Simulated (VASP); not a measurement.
# BiTe3 (P-3m1) in VASP: single point with PBE

Aim: the single point of BiTe3 with PBE.

All numbers are computed with VASP 6.6.1; they aren't measurements. Logs are shortened: lines on timing, memory, paths and dates and some standing lists are left out, and cuts for length are marked.

### Step 1. The cell of the first run

It takes space group P-3m1 (No. 164, trigonal). Conventional cell: a = 6.115 Å, b = 6.115 Å, c = 9.252 Å, α = 90.00°, β = 90.00°, γ = 120.00°. Within 4.0 Å of Bi (site symmetry 3m) lie 1 Bi at 3.05 Å and 7 Te at 3.10 to 3.42 Å. Te (site symmetry 2/m) has 4 Te at 3.06 Å and 4 Bi at 3.42 Å within 4.0 Å. Within 4.9 Å of Te (site symmetry 3m) lie 9 Te at 3.54 to 4.71 Å and 6 Bi at 4.53 to 4.87 Å. Within 4.1 Å of Te (site symmetry -3m) lie 2 Bi at 3.10 Å and 6 Te at 3.54 Å.

The cell was generated, and may not be a known phase.

### Step 2. Single point, PBE

INCAR reads:

```
ALGO     = Normal         # electronic algorithm
EDIFF    = 1E-6           # SCF threshold, eV
ENCUT    = 520            # plane-wave cutoff, eV
GGA      = PE             # functional
ISIF     = 2              # what is computed and relaxed
ISMEAR   = 0              # smearing method
LASPH    = T              # aspherical terms in the spheres
LCHARG   = T              # write CHGCAR
LELF     = T              # ELF
LREAL    = F              # projectors in reciprocal space
LVHAR    = T            
LWAVE    = F              # write WAVECAR
NBANDS   = 43             # bands
NELM     = 80             # most SCF steps
PREC     = Accurate       # precision mode
SIGMA    = 0.2            # smearing width, eV
```

KPOINTS reads:

```
k-points
0
Gamma
  3 3 2
```

POSCAR reads:

```
BiTe3
1.0
    6.1147936898      0.0000000000      0.0000000000
   -3.0573968449      5.2955666743      0.0000000000
    0.0000000000      0.0000000000      9.2519486806
Bi Te
2 6
Direct
    0.0000000000      0.0000000000      0.6650445708
    0.0000000000      0.0000000000      0.3349554292
    0.5000000000      0.0000000000      0.5000000000
    0.0000000000      0.5000000000      0.5000000000
    0.5000000000      0.5000000000      0.5000000000
    0.3333333333      0.6666666667      0.9721773169
    0.6666666667      0.3333333333      0.0278226831
    0.0000000000      0.0000000000      0.0000000000
```

Potentials or basis: VASP PAW PBE potentials, release 64 (Bi_d, Te).

Run with:

```console
> cat potpaw_PBE.64/Bi_d/POTCAR potpaw_PBE.64/Te/POTCAR > POTCAR
> mpirun -np 1 vasp_std > vasp.out
```

OUTCAR:

```text
EDIFF = 1E-6
   ENCUT = 520
   GGA = PE
   ISIF = 2
   ISMEAR = 0
   LASPH = T
   LREAL = F
   NELM = 80
   PREC = Accurate

 ion  position               nearest neighbor table
   1  0.000  0.000  0.665-   2 3.05   8 3.10   3 3.42   3 3.42   4 3.42   4 3.42   5 3.42   5 3.42

   2  0.000  0.000  0.335-   1 3.05   8 3.10   3 3.42   3 3.42   4 3.42   4 3.42   5 3.42   5 3.42

   3  0.500  0.000  0.500-   4 3.06   5 3.06   5 3.06   4 3.06   1 3.42   1 3.42   2 3.42   2 3.42

   4  0.000  0.500  0.500-   5 3.06   5 3.06   3 3.06   3 3.06   1 3.42   2 3.42   1 3.42   2 3.42

   5  0.500  0.500  0.500-   4 3.06   4 3.06   3 3.06   3 3.06   1 3.42   2 3.42   1 3.42   2 3.42

   6  0.333  0.667  0.972-   8 3.54   8 3.54   8 3.54   7 3.57   7 3.57   7 3.57
   7  0.667  0.333  0.028-   8 3.54   8 3.54   8 3.54   6 3.57   6 3.57   6 3.57
   8  0.000  0.000  0.000-   1 3.10   2 3.10   6 3.54   7 3.54   7 3.54   6 3.54   7 3.54   6 3.54

  LATTYP: Found a hexagonal cell.
 ALAT       =     6.1147936898
 C/A-ratio  =     1.5130434729

  Lattice vectors:

 A1 = (   6.1147936898,   0.0000000000,   0.0000000000)
 A2 = (  -3.0573968449,   5.2955666743,   0.0000000000)
 A3 = (   0.0000000000,   0.0000000000,   9.2519486806)

Analysis of symmetry for initial positions (statically):
=====================================================================
 Subroutine PRICEL returns:
 Original cell was already a primitive cell.

 Routine SETGRP: Setting up the symmetry group for a
 hexagonal supercell.

 Subroutine GETGRP returns: Found 12 space group operations
 (whereof 12 operations were pure point group operations)
 out of a pool of 24 trial point group operations.

The static configuration has the point symmetry D_3d.

Analysis of symmetry for dynamics (positions and initial velocities):
=====================================================================
 Subroutine PRICEL returns:
 Original cell was already a primitive cell.

 Routine SETGRP: Setting up the symmetry group for a
 hexagonal supercell.

 Subroutine GETGRP returns: Found 12 space group operations
 (whereof 12 operations were pure point group operations)
 out of a pool of 24 trial point group operations.

The dynamic configuration has the point symmetry D_3d.

 Subroutine INISYM returns: Found 12 space group operations
 (whereof 12 operations are pure point group operations),
 and found     1 'primitive' translations

----------------------------------------------------------------------------------------

                                     Primitive cell

  volume of cell :     299.5901

  direct lattice vectors                    reciprocal lattice vectors
     6.114793690  0.000000000  0.000000000     0.163537815  0.094418602  0.000000000
    -3.057396845  5.295566674  0.000000000     0.000000000  0.188837203  0.000000000
     0.000000000  0.000000000  9.251948681     0.000000000  0.000000000  0.108085338

  length of vectors
     6.114793690  6.114793690  9.251948681     0.188837203  0.188837203  0.108085338

  position of ions in fractional coordinates (direct lattice)
     0.000000000  0.000000000  0.665044571
     0.000000000  0.000000000  0.334955429
     0.500000000  0.000000000  0.500000000
     0.000000000  0.500000000  0.500000000
     0.500000000  0.500000000  0.500000000
     0.333333333  0.666666667  0.972177317
     0.666666667  0.333333333  0.027822683
     0.000000000  0.000000000  0.000000000

  ion indices of the primitive-cell ions
   primitive index   ion index
                 1           1
                 2           2
                 3           3
                 4           4
                 5           5
                 6           6
                 7           7
                 8           8

----------------------------------------------------------------------------------------

 KPOINTS: k-points

Automatic generation of k-mesh.
 Grid dimensions read from file:
 generate k-points for:    3    3    2

 Generating k-lattice:

  Cartesian coordinates                     Fractional coordinates (reciprocal lattice)
     0.054512605  0.031472867  0.000000000     0.333333333  0.000000000  0.000000000
     0.000000000  0.062945734  0.000000000     0.000000000  0.333333333  0.000000000
     0.000000000  0.000000000  0.054042669     0.000000000  0.000000000  0.500000000

  Length of vectors
     0.062945734  0.062945734  0.054042669

  Shift w.r.t. Gamma in fractional coordinates (k-lattice)
     0.000000000  0.000000000  0.000000000

 Subroutine IBZKPT returns following result:
 ===========================================

 Found      6 irreducible k-points:

 Following reciprocal coordinates:
            Coordinates               Weight
  0.000000  0.000000  0.000000      1.000000
  0.333333  0.000000  0.000000      6.000000
  0.333333  0.333333  0.000000      2.000000
  0.000000  0.000000  0.500000      1.000000
  0.333333  0.000000  0.500000      6.000000
  0.333333  0.333333  0.500000      2.000000
   k-points           NKPTS =      6   k-points in BZ     NKDIM =      6   number of bands    NBANDS=     43
   number of dos      NEDOS =    301   number of ions     NIONS =      8
   total plane-waves  NPLWV = 161280
   dimension x,y,z NGX =    48 NGY =   48 NGZ =   70
   dimension x,y,z NGXF=    96 NGYF=   96 NGZF=  140
   ions per type =               2   6
   NGX,Y,Z   is equivalent  to a cutoff of  13.05, 13.05, 12.58 a.u.
   NGXF,Y,Z  is equivalent  to a cutoff of  26.10, 26.10, 25.16 a.u.
 SYSTEM =  unknown system
   PREC   = accura    normal or accurate (medium, high low for compatibility)
   ISTART =      0    job   : 0-new  1-cont  2-samecut
   ICHARG =      2    charge: 1-file 2-atom 10-const
   ISPIN  =      1    spin polarized calculation?
   LNONCOLLINEAR =      F non collinear calculations
   LSORBIT =      F    spin-orbit coupling
   LASPH  =      T    aspherical Exc in radial PAW
   ENCUT  =  520.0 eV  38.22 Ry    6.18 a.u.  11.37 11.37 17.20*2*pi/ulx,y,z
   NELM   =     80;   NELMIN=  2; NELMDL= -5     # of ELM steps
   EDIFF  = 0.1E-05   stopping-criterion for ELM
   LREAL  =      F    real-space projection
   EDIFFG = 0.1E-04   stopping-criterion for IOM
   NSW    =      0    number of steps for IOM
   IBRION =     -1    ionic relax: 0-MD 1-quasi-New 2-CG
   NFREE  =      0    steps in history (QN), initial steepest desc. (CG)
   ISIF   =      2    stress and relaxation
   ISYM   =      2    0-nonsym 1-usesym 2-fastsym
   POTIM  = 0.5000    time-step for ionic-motion
   TEBEG  =    0.0;   TEEND  =   0.0 temperature during run
   PSTRESS=    0.0 pullay stress
   NELECT =      66.0000    total number of electrons
   NUPDOWN=      -1.0000    fix difference up-down
   EMIN   =  10.00;   EMAX   =-10.00  energy-range for DOS
   EFERMI =   0.00;   METHOD = LEGACY
   ISMEAR =     0;   SIGMA  =   0.20  broadening in eV -4-tet -1-fermi 0-gaus
   EFERMI_NEDOS =   21; number of points for ismear=-14 and -15
   IALGO  =     38    algorithm
   IMIX   =      4    mixing-type and parameters
     AMIX     =   0.40;   BMIX     =  1.00
     AMIX_MAG =   1.60;   BMIX_MAG =  1.00
  volume/ion in A,a.u.               =      37.45       252.72
  Fermi-wavevector in a.u.,A,eV,Ry     =   0.988736  1.868440 13.301039  0.977599
  Thomas-Fermi vector in A             =   2.120284
   LORBIT       =      0    0 simple, 1 ext, 2 COOP (PROOUT), +10 PAW based schemes
   GGA     = PE    functional components
   LHFCALC =     F    Hartree Fock is set to
   AEXX    =    0.0000 exact exchange contribution
   IVDW    =     0    specifies the selected vdW correction
   LEPSILON=     F    determine dielectric tensor
   LRPA    =     F    only Hartree local field effects (RPA)
 non-spin polarized calculation
 Gauss-broadening in eV      SIGMA  =   0.20
  energy-cutoff  :      520.00
  volume of cell :      299.59
 maximum number of plane-waves:      8123
 NGX is ok and might be reduce to    48

 number of electron      65.9999992 magnetization

 Free energy of the ion-electron system (eV)
  ---------------------------------------------------
  ext. energy  EPLUGINS =         0.00000000
  ---------------------------------------------------
  free energy    TOTEN  =       -23.70370058 eV

  energy without entropy =      -23.59241982  energy(sigma->0) =      -23.64806020

 E-fermi :   4.6940     XC(G=0):  -8.7284

 val. band max:        4.6735207714   @ k =   0.3333   0.0000   0.0000
 cond. band min:       4.9330004179   @ k =   0.3333   0.0000   0.5000
 fundamental gap:      0.2594796464
 Fermi energy:         4.6939881602

 k-point     1 :       0.0000    0.0000    0.0000
  band No.  band energies     occupation
      1     -18.3695      2.00000
      2     -18.2678      2.00000
      3     -18.2678      2.00000
      4     -18.2320      2.00000
      5     -18.2320      2.00000
      6     -18.2209      2.00000
[... 35 lines left out ...]
     42       9.0468      0.00000
     43       9.4679      0.00000

 k-point     2 :       0.3333    0.0000    0.0000
  band No.  band energies     occupation
      1     -18.3694      2.00000
      2     -18.2682      2.00000
      3     -18.2679      2.00000
      4     -18.2319      2.00000
      5     -18.2315      2.00000
      6     -18.2209      2.00000
[... 35 lines left out ...]
     42       9.2659      0.00000
     43       9.8349      0.00000

 k-point     3 :       0.3333    0.3333    0.0000
  band No.  band energies     occupation
      1     -18.3694      2.00000
      2     -18.2681      2.00000
      3     -18.2681      2.00000
      4     -18.2316      2.00000
      5     -18.2316      2.00000
      6     -18.2206      2.00000
[... 35 lines left out ...]
     42       9.4474      0.00000
     43       9.4474      0.00000

 k-point     4 :       0.0000    0.0000    0.5000
  band No.  band energies     occupation
      1     -18.3691      2.00000
      2     -18.2677      2.00000
      3     -18.2677      2.00000
      4     -18.2320      2.00000
      5     -18.2320      2.00000
      6     -18.2209      2.00000
[... 35 lines left out ...]
     42       8.7267      0.00000
     43       9.0477      0.00000

 k-point     5 :       0.3333    0.0000    0.5000
  band No.  band energies     occupation
      1     -18.3690      2.00000
      2     -18.2681      2.00000
      3     -18.2678      2.00000
      4     -18.2319      2.00000
      5     -18.2315      2.00000
      6     -18.2208      2.00000
[... 35 lines left out ...]
     42       8.2527      0.00000
     43       9.9582      0.00000

 k-point     6 :       0.3333    0.3333    0.5000
  band No.  band energies     occupation
      1     -18.3690      2.00000
      2     -18.2680      2.00000
      3     -18.2680      2.00000
      4     -18.2316      2.00000
      5     -18.2316      2.00000
      6     -18.2206      2.00000
[... 35 lines left out ...]
     42       7.1875      0.00000
     43       9.8335      0.00000

------------------------ aborting loop because EDIFF is reached ----------------------------------------

  FORCE on cell =-STRESS in cart. coord.  units (eV):
  Direction    XX          YY          ZZ          XY          YZ          ZX
  --------------------------------------------------------------------------------------
  -------------------------------------------------------------------------------------
  Total       -0.1160019     -0.1160019     -0.4112666      0.0000000      0.0000000      0.0000000
  in kB       -0.6203665     -0.6203665     -2.1994116      0.0000000      0.0000000      0.0000000
  external PRESSURE =      -1.1467149 kB  Pullay stress =       0.0000000 kB

 VOLUME and BASIS-vectors are now :
 -----------------------------------------------------------------------------
  energy-cutoff  :      520.00
  volume of cell :      299.59
      direct lattice vectors                 reciprocal lattice vectors
     6.114793690  0.000000000  0.000000000     0.163537815  0.094418602  0.000000000
    -3.057396845  5.295566674  0.000000000     0.000000000  0.188837203  0.000000000
     0.000000000  0.000000000  9.251948681     0.000000000  0.000000000  0.108085338

 POSITION                                       TOTAL-FORCE (eV/Angst)
 -----------------------------------------------------------------------------------
      0.00000      0.00000      6.15296        -0.000000      0.000000      0.028176
      0.00000      0.00000      3.09899         0.000000     -0.000000     -0.028176
      3.05740      0.00000      4.62597        -0.000000      0.000000      0.000000
     -1.52870      2.64778      4.62597        -0.000000      0.000000      0.000000
      1.52870      2.64778      4.62597        -0.000000      0.000000      0.000000
     -0.00000      3.53038      8.99453        -0.000000      0.000000     -0.014386
      3.05740      1.76519      0.25741         0.000000      0.000000      0.014386
      0.00000      0.00000      0.00000        -0.000000      0.000000      0.000000
 -----------------------------------------------------------------------------------
    total drift:                                0.000000     -0.000000      0.000000

  FREE ENERGIE OF THE ION-ELECTRON SYSTEM (eV)
  ---------------------------------------------------
  free  energy   TOTEN  =       -23.7037005800 eV

  energy  without entropy=      -23.5924198224  energy(sigma->0) =      -23.64806020
```

Wall time 92 s (1 thread of Intel Xeon Platinum 8259CL at 2.50GHz (Skylake/Cascade Lake), shared host); peak memory 0.42 GiB.

What came out:

| Property | Result |
| --- | --- |
| Free energy | -23.7037 eV |
| Pressure | -0.1 GPa |
| Largest force | 0.028 eV/Å |
| Band gap on the k mesh | zero (bands 33 and 34 overlap by 1.04 eV) |

Forces in eV/Å, atoms in the order of the input:
```
Bi   0.000  0.000  0.028
Bi   0.000  0.000 -0.028
Te   0.000  0.000  0.000
Te   0.000  0.000  0.000
Te   0.000  0.000  0.000
Te   0.000  0.000 -0.014
Te   0.000  0.000  0.014
Te   0.000  0.000  0.000
```

Stress tensor (GPa, compression positive):
```
-0.06  0.00  0.00
 0.00 -0.06  0.00
 0.00  0.00 -0.22
```

Caveat: the k points lie up to 0.40 Å⁻¹ apart, too coarse for converged energies and pressures of a metal; spin-orbit coupling is left out, which moves the levels of the heavy elements.

The gap in the log of VASP goes by the Fermi energy; the results here count the filled bands.